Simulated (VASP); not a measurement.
# Cs3Pb2S3 (P6/mmm) in VASP: single point with PBE

Aim: the single point of Cs3Pb2S3 with PBE.

Everything below comes from runs of VASP 6.6.1. Logs are shortened: lines on timing, memory, paths and dates and some standing lists are left out, and cuts for length are marked.

## Step 1: The cell of the first run

Symmetry: P6/mmm, No. 191, hexagonal system. Conventional cell: a = 9.430 Å, b = 9.430 Å, c = 6.904 Å, α = 90.00°, β = 90.00°, γ = 120.00°. Within 4.5 Å of Cs (site symmetry -6m2) lie 2 Pb at 3.45 Å and 6 S at 4.40 Å. Within 3.6 Å of Pb (site symmetry -6m2) lie 3 S at 2.72 Å and 2 Cs at 3.45 Å. Within 3.6 Å of S (site symmetry mmm) lie 2 Pb at 2.72 Å.

## Step 2: Single point, PBE

The input, INCAR:

```
SYSTEM = Cs3Pb2S3
PREC = Accurate ; ENCUT = 520
EDIFF = 1E-6 ; ISMEAR = 0
SIGMA = 0.1 ; LREAL = .FALSE.
LASPH = .TRUE. ; NELM = 60
ALGO = Normal ; ISIF = 2
LWAVE = .FALSE. ; LCHARG = .FALSE.
GGA = PE ; NBANDS = 46
```

The input, KPOINTS:

```
regular mesh
0
G
  6 6 6
  0 0 0
```

The input, POSCAR:

```
Cs3Pb2S3
1.0
    9.4299310188      0.0000000000      0.0000000000
   -4.7149655094      8.1665598182      0.0000000000
    0.0000000000      0.0000000000      6.9035771545
Cs Pb S
3 2 3
Direct
    0.0000000000      0.0000000000      0.0000000000
    0.3333333333      0.6666666667      0.0000000000
    0.6666666667      0.3333333333      0.0000000000
    0.3333333333      0.6666666667      0.5000000000
    0.6666666667      0.3333333333      0.5000000000
    0.5000000000      0.0000000000      0.5000000000
    0.0000000000      0.5000000000      0.5000000000
    0.5000000000      0.5000000000      0.5000000000
```

Potentials or basis: VASP PAW PBE potentials, release 64 (Cs_sv, Pb_d, S).

Command:

```bash
> cat potpaw_PBE.64/Cs_sv/POTCAR potpaw_PBE.64/Pb_d/POTCAR potpaw_PBE.64/S/POTCAR > POTCAR
> mpirun -np 1 vasp_std > vasp.out
```

OUTCAR:

```text
SYSTEM = Cs3Pb2S3
   PREC = Accurate
   ENCUT = 520
   EDIFF = 1E-6
   ISMEAR = 0
   LREAL = .FALSE.
   LASPH = .TRUE.
   NELM = 60
   ISIF = 2
   GGA = PE

 ion  position               nearest neighbor table
   1  0.000  0.000  0.000-
   2  0.333  0.667  0.000-   4 3.45   4 3.45
   3  0.667  0.333  0.000-   5 3.45   5 3.45
   4  0.333  0.667  0.500-   6 2.72   7 2.72   8 2.72   2 3.45   2 3.45
   5  0.667  0.333  0.500-   6 2.72   7 2.72   8 2.72   3 3.45   3 3.45
   6  0.500  0.000  0.500-   4 2.72   5 2.72
   7  0.000  0.500  0.500-   4 2.72   5 2.72
   8  0.500  0.500  0.500-   4 2.72   5 2.72

  LATTYP: Found a hexagonal cell.
 ALAT       =     9.4299310188
 C/A-ratio  =     0.7320920101

  Lattice vectors:

 A1 = (   9.4299310188,   0.0000000000,   0.0000000000)
 A2 = (  -4.7149655094,   8.1665598182,   0.0000000000)
 A3 = (   0.0000000000,   0.0000000000,   6.9035771545)

Analysis of symmetry for initial positions (statically):
=====================================================================
 Subroutine PRICEL returns:
 Original cell was already a primitive cell.

 Routine SETGRP: Setting up the symmetry group for a
 hexagonal supercell.

 Subroutine GETGRP returns: Found 24 space group operations
 (whereof 24 operations were pure point group operations)
 out of a pool of 24 trial point group operations.

The static configuration has the point symmetry D_6h.

Analysis of symmetry for dynamics (positions and initial velocities):
=====================================================================
 Subroutine PRICEL returns:
 Original cell was already a primitive cell.

 Routine SETGRP: Setting up the symmetry group for a
 hexagonal supercell.

 Subroutine GETGRP returns: Found 24 space group operations
 (whereof 24 operations were pure point group operations)
 out of a pool of 24 trial point group operations.

The dynamic configuration has the point symmetry D_6h.

 Subroutine INISYM returns: Found 24 space group operations
 (whereof 24 operations are pure point group operations),
 and found     1 'primitive' translations

----------------------------------------------------------------------------------------

                                     Primitive cell

  volume of cell :     531.6451

  direct lattice vectors                    reciprocal lattice vectors
     9.429931019  0.000000000  0.000000000     0.106045314  0.061225291  0.000000000
    -4.714965509  8.166559818  0.000000000     0.000000000  0.122450582  0.000000000
     0.000000000  0.000000000  6.903577154     0.000000000  0.000000000  0.144852441

  length of vectors
     9.429931019  9.429931019  6.903577154     0.122450582  0.122450582  0.144852441

  position of ions in fractional coordinates (direct lattice)
     0.000000000  0.000000000  0.000000000
     0.333333333  0.666666667  0.000000000
     0.666666667  0.333333333  0.000000000
     0.333333333  0.666666667  0.500000000
     0.666666667  0.333333333  0.500000000
     0.500000000  0.000000000  0.500000000
     0.000000000  0.500000000  0.500000000
     0.500000000  0.500000000  0.500000000

  ion indices of the primitive-cell ions
   primitive index   ion index
                 1           1
                 2           2
                 3           3
                 4           4
                 5           5
                 6           6
                 7           7
                 8           8

----------------------------------------------------------------------------------------

 KPOINTS: regular mesh

Automatic generation of k-mesh.
 Grid dimensions read from file:
 generate k-points for:    6    6    6

 Generating k-lattice:

  Cartesian coordinates                     Fractional coordinates (reciprocal lattice)
     0.017674219  0.010204215  0.000000000     0.166666667  0.000000000  0.000000000
     0.000000000  0.020408430  0.000000000     0.000000000  0.166666667  0.000000000
     0.000000000  0.000000000  0.024142073     0.000000000  0.000000000  0.166666667

  Length of vectors
     0.020408430  0.020408430  0.024142073

  Shift w.r.t. Gamma in fractional coordinates (k-lattice)
     0.000000000  0.000000000  0.000000000

 Subroutine IBZKPT returns following result:
 ===========================================

 Found     28 irreducible k-points:

 Following reciprocal coordinates:
            Coordinates               Weight
  0.000000  0.000000  0.000000      1.000000
  0.166667 -0.000000  0.000000      6.000000
  0.333333  0.000000  0.000000      6.000000
  0.500000  0.000000  0.000000      3.000000
  0.166667  0.166667  0.000000      6.000000
  0.333333  0.166667  0.000000     12.000000
[... 16 lines left out ...]
  0.166667 -0.000000  0.500000      6.000000
  0.333333  0.000000  0.500000      6.000000
 [... further k-points ...]
   k-points           NKPTS =     28   k-points in BZ     NKDIM =     28   number of bands    NBANDS=     46
   number of dos      NEDOS =    301   number of ions     NIONS =      8
   total plane-waves  NPLWV = 264600
   dimension x,y,z NGX =    70 NGY =   70 NGZ =   54
   dimension x,y,z NGXF=   140 NGYF=  140 NGZF=  108
   ions per type =               3   2   3
   NGX,Y,Z   is equivalent  to a cutoff of  12.34, 12.34, 13.00 a.u.
   NGXF,Y,Z  is equivalent  to a cutoff of  24.68, 24.68, 26.01 a.u.
 SYSTEM =  Cs3Pb2S3
   PREC   = accura    normal or accurate (medium, high low for compatibility)
   ISTART =      0    job   : 0-new  1-cont  2-samecut
   ICHARG =      2    charge: 1-file 2-atom 10-const
   ISPIN  =      1    spin polarized calculation?
   LNONCOLLINEAR =      F non collinear calculations
   LSORBIT =      F    spin-orbit coupling
   LASPH  =      T    aspherical Exc in radial PAW
   ENCUT  =  520.0 eV  38.22 Ry    6.18 a.u.  17.53 17.53 12.84*2*pi/ulx,y,z
   NELM   =     60;   NELMIN=  2; NELMDL= -5     # of ELM steps
   EDIFF  = 0.1E-05   stopping-criterion for ELM
   LREAL  =      F    real-space projection
   EDIFFG = 0.1E-04   stopping-criterion for IOM
   NSW    =      0    number of steps for IOM
   IBRION =     -1    ionic relax: 0-MD 1-quasi-New 2-CG
   NFREE  =      0    steps in history (QN), initial steepest desc. (CG)
   ISIF   =      2    stress and relaxation
   ISYM   =      2    0-nonsym 1-usesym 2-fastsym
   POTIM  = 0.5000    time-step for ionic-motion
   TEBEG  =    0.0;   TEEND  =   0.0 temperature during run
   PSTRESS=    0.0 pullay stress
   NELECT =      73.0000    total number of electrons
   NUPDOWN=      -1.0000    fix difference up-down
   EMIN   =  10.00;   EMAX   =-10.00  energy-range for DOS
   EFERMI =   0.00;   METHOD = LEGACY
   ISMEAR =     0;   SIGMA  =   0.10  broadening in eV -4-tet -1-fermi 0-gaus
   EFERMI_NEDOS =   21; number of points for ismear=-14 and -15
   IALGO  =     38    algorithm
   IMIX   =      4    mixing-type and parameters
     AMIX     =   0.40;   BMIX     =  1.00
     AMIX_MAG =   1.60;   BMIX_MAG =  1.00
  volume/ion in A,a.u.               =      66.46       448.46
  Fermi-wavevector in a.u.,A,eV,Ry     =   0.844582  1.596029  9.705291  0.713319
  Thomas-Fermi vector in A             =   1.959633
   LORBIT       =      0    0 simple, 1 ext, 2 COOP (PROOUT), +10 PAW based schemes
   GGA     = PE    functional components
   LHFCALC =     F    Hartree Fock is set to
   AEXX    =    0.0000 exact exchange contribution
   IVDW    =     0    specifies the selected vdW correction
   LEPSILON=     F    determine dielectric tensor
   LRPA    =     F    only Hartree local field effects (RPA)
 non-spin polarized calculation
 Gauss-broadening in eV      SIGMA  =   0.10
  energy-cutoff  :      520.00
  volume of cell :      531.65
 maximum number of plane-waves:     14366
   NGX = 35   NGY = 35   NGZ = 25

 number of electron      73.0000012 magnetization

 Free energy of the ion-electron system (eV)
  ---------------------------------------------------
  ext. energy  EPLUGINS =         0.00000000
  ---------------------------------------------------
  free energy    TOTEN  =       -23.92401584 eV

  energy without entropy =      -23.90564631  energy(sigma->0) =      -23.91483107

 E-fermi :   1.1980     XC(G=0):  -5.7849

 val. band max:        1.1764325600   @ k =   0.0000   0.0000   0.1667
 cond. band min:       1.2224072388   @ k =   0.1667  -0.0000   0.0000
 fundamental gap:      0.0459746788
 Fermi energy:         1.1979725990

 k-point     1 :       0.0000    0.0000    0.0000
  band No.  band energies     occupation
      1     -23.8422      2.00000
      2     -22.5154      2.00000
      3     -22.5124      2.00000
      4     -15.9642      2.00000
      5     -15.9448      2.00000
      6     -15.8592      2.00000
[... 38 lines left out ...]
     45       3.1404      0.00000
     46       3.2790      0.00000

 k-point     2 :       0.1667   -0.0000    0.0000
  band No.  band energies     occupation
      1     -23.8422      2.00000
      2     -22.5153      2.00000
      3     -22.5126      2.00000
      4     -15.9633      2.00000
      5     -15.9462      2.00000
      6     -15.8592      2.00000
[... 38 lines left out ...]
     45       3.3170      0.00000
     46       3.3257      0.00000

 k-point     3 :       0.3333    0.0000    0.0000
  band No.  band energies     occupation
      1     -23.8422      2.00000
      2     -22.5148      2.00000
      3     -22.5131      2.00000
      4     -15.9607      2.00000
      5     -15.9496      2.00000
      6     -15.8592      2.00000
[... 38 lines left out ...]
     45       3.3758      0.00000
     46       3.6080      0.00000

 k-point     4 :       0.5000    0.0000    0.0000
  band No.  band energies     occupation
      1     -23.8422      2.00000
      2     -22.5144      2.00000
      3     -22.5134      2.00000
      4     -15.9585      2.00000
      5     -15.9521      2.00000
      6     -15.8592      2.00000
[... 920 lines left out ...]
     45       3.0711      0.00000
     46       3.0842      0.00000

 k-point    23 :       0.1667   -0.0000    0.5000
  band No.  band energies     occupation
      1     -23.8422      2.00000
      2     -22.5124      2.00000
      3     -22.5098      2.00000
      4     -15.9810      2.00000
      5     -15.9648      2.00000
      6     -15.8597      2.00000
[... 38 lines left out ...]
     45       3.0888      0.00000
     46       3.1308      0.00000

 k-point    24 :       0.3333    0.0000    0.5000
  band No.  band energies     occupation
      1     -23.8422      2.00000
      2     -22.5119      2.00000
      3     -22.5102      2.00000
      4     -15.9785      2.00000
      5     -15.9680      2.00000
      6     -15.8597      2.00000
[... 38 lines left out ...]
     45       3.1756      0.00000
     46       3.2316      0.00000

 [... further k-points ...]
[... 5 lines left out ...]
  --------------------------------------------------------------------------------------
  -------------------------------------------------------------------------------------
  Total       -0.0663223     -0.0663223      0.0120677      0.0000000     -0.0000000      0.0000000
  in kB       -0.1998703     -0.1998703      0.0363674      0.0000000     -0.0000000      0.0000000
  external PRESSURE =      -0.1211244 kB  Pullay stress =       0.0000000 kB

 VOLUME and BASIS-vectors are now :
 -----------------------------------------------------------------------------
  energy-cutoff  :      520.00
  volume of cell :      531.65
      direct lattice vectors                 reciprocal lattice vectors
     9.429931019  0.000000000  0.000000000     0.106045314  0.061225291  0.000000000
    -4.714965509  8.166559818  0.000000000     0.000000000  0.122450582  0.000000000
     0.000000000  0.000000000  6.903577154     0.000000000  0.000000000  0.144852441

 POSITION                                       TOTAL-FORCE (eV/Angst)
 -----------------------------------------------------------------------------------
      0.00000      0.00000      0.00000        -0.000000      0.000000      0.000000
     -0.00000      5.44437      0.00000         0.000000      0.000000     -0.000000
      4.71497      2.72219      0.00000        -0.000000     -0.000000      0.000000
     -0.00000      5.44437      3.45179         0.000000     -0.000000     -0.000000
      4.71497      2.72219      3.45179        -0.000000      0.000000      0.000000
      4.71497      0.00000      3.45179        -0.000000      0.000000      0.000000
     -2.35748      4.08328      3.45179        -0.000000      0.000000      0.000000
      2.35748      4.08328      3.45179        -0.000000      0.000000      0.000000
 -----------------------------------------------------------------------------------
    total drift:                                0.000000     -0.000000      0.000000

  FREE ENERGIE OF THE ION-ELECTRON SYSTEM (eV)
  ---------------------------------------------------
  free  energy   TOTEN  =       -23.9240158428 eV

  energy  without entropy=      -23.9056463057  energy(sigma->0) =      -23.91483107
```

Run time: 10 min. Hardware: 1 thread of Intel Xeon 6975P-C (Granite Rapids), shared host; peak memory 0.97 GiB.

Results:

```yaml
Free_energy: -23.9240 eV
Pressure: 0.0 GPa
Band_gap_on_the_k_mesh: zero (an odd number of electrons rules out a gap without spin polarisation)
```

Caveat: spin-orbit coupling is left out, which moves the levels of the heavy elements.

The gap in the log of VASP goes by the Fermi energy; the results here count the filled bands.